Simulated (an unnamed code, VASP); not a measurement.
## Two plane-wave programs on NiO

The input INCAR:

```
PREC = Accurate
ENCUT = 700
EDIFF = 1E-6
ISMEAR = -1
SIGMA = 0.0989
LREAL = F
LASPH = T
NELM = 200
ALGO = Normal
ISIF = 2
LWAVE = F
LCHARG = F
MAGMOM = 0 1.414 1.414 0 0 0
LORBIT = 11
LSORBIT = T
GGA_COMPAT = F
LORBMOM = T
LMAXMIX = 4
LDAU = T
LDAUTYPE = 2
LDAUL = 2 -1
LDAUU = 1.56 0
LDAUJ = 0 0
LDAUPRINT = 1
GGA = PS
NBANDS = 36
```

File KPOINTS:

```
regular mesh
0
Gamma
  9 9 9
```

Contents of POSCAR:

```
NiO
1.0
    0.0000000000      2.0949070000      2.0949070000
    2.0949070000      0.0000000000      2.0949070000
    2.0949070000      2.0949070000      0.0000000000
Ni O
1 1
Direct
    0.0000000000      0.0000000000      0.0000000000
    0.5000000000      0.5000000000      0.5000000000
```

Input for the unnamed code:

```yaml
crystal:
  lattice:
    - [0.0, 2.094907, 2.094907]
    - [2.094907, 0.0, 2.094907]
    - [2.094907, 2.094907, 0.0]
  atoms:
    - { symbol: Ni, position: [0.0, 0.0, 0.0], spin: 2, spin_axis: [0.0, 0.70711, 0.70711] }
    - { symbol: O, position: [0.5, 0.5, 0.5] }
kpoints:
  mp_grid: { grid: [9, 9, 9], shift: [0, 0, 0] }
  band_path:
    path:
      - [0.0, 0.0, 0.0]
      - [0.5, 0.0, 0.5]
      - [0.625, 0.25, 0.625]
      - [0.375, 0.375, 0.75]
      - [0.0, 0.0, 0.0]
      - [0.5, 0.5, 0.5]
      - [0.5, 0.25, 0.75]
      - [0.5, 0.0, 0.5]
    npoints: 10
magnetization:
  noncollinear: true
  spin_orbit: true
scf:
  occupations: { method: fermi_dirac, width: 0.0989 }
  lower_state_search: "off"
  max_iter: 200
hamiltonian:
  pseudopotentials: { kind: paw_fr }
  xc: pbesol
  hubbard:
    projectors: all-electron-ortho-atomic
    sites: [{ species: Ni, l: d, u_eff: 1.56 }]
basis:
  ecutwfc: 420
  fft_grid_basis: typed
output:
  forces: true
  stress: true
  eigenvalues: true
  bader: true
  populations: true
  elf: true
  write_potential: true
  volumetric_format: npy
  dos:
    e_range: [-12, 8]
    de: 0.05
    projected: { site_lists: { Ni: [Ni], O: [O] } }
    method: { smearing: { sigma: 0.1, scheme: gaussian } }
checkpoint:
  read: saved_state
```

Alike in both runs: task single point; functional PBEsol; k mesh 9 × 9 × 9; occupations fermi-dirac, width 0.0989 eV; non-collinear spin, spin-orbit coupling; Hubbard terms Ni d U = 1.56 eV.

|  | VASP | unnamed code |
| --- | --- | --- |
| version | VASP 6.6.1 | unnamed code |
| potentials or method | VASP PAW PBE potentials, release 64 (Ni_sv_GW, O) | PAW plane waves |
| plane-wave cutoff (eV) | 700 | 420 |
| valence electrons in the cell | 24 | 24 |

The unnamed code gave:

| Quantity | Value |
| --- | --- |
| pressure (GPa) | -3.0 |
| net moment per atom (μB) | 0.98 |

Question: Estimate VASP's values.

Answer: Pressure (GPa): -4.0; net moment per atom (μB): 0.98.

VASP's potentials were made for PBE, not for PBEsol. The programs project onto different local orbitals, so the same U acts differently, and such runs can settle in different states. The unnamed code's warnings: filled band counts differ across k points, stress scf threshold loose.
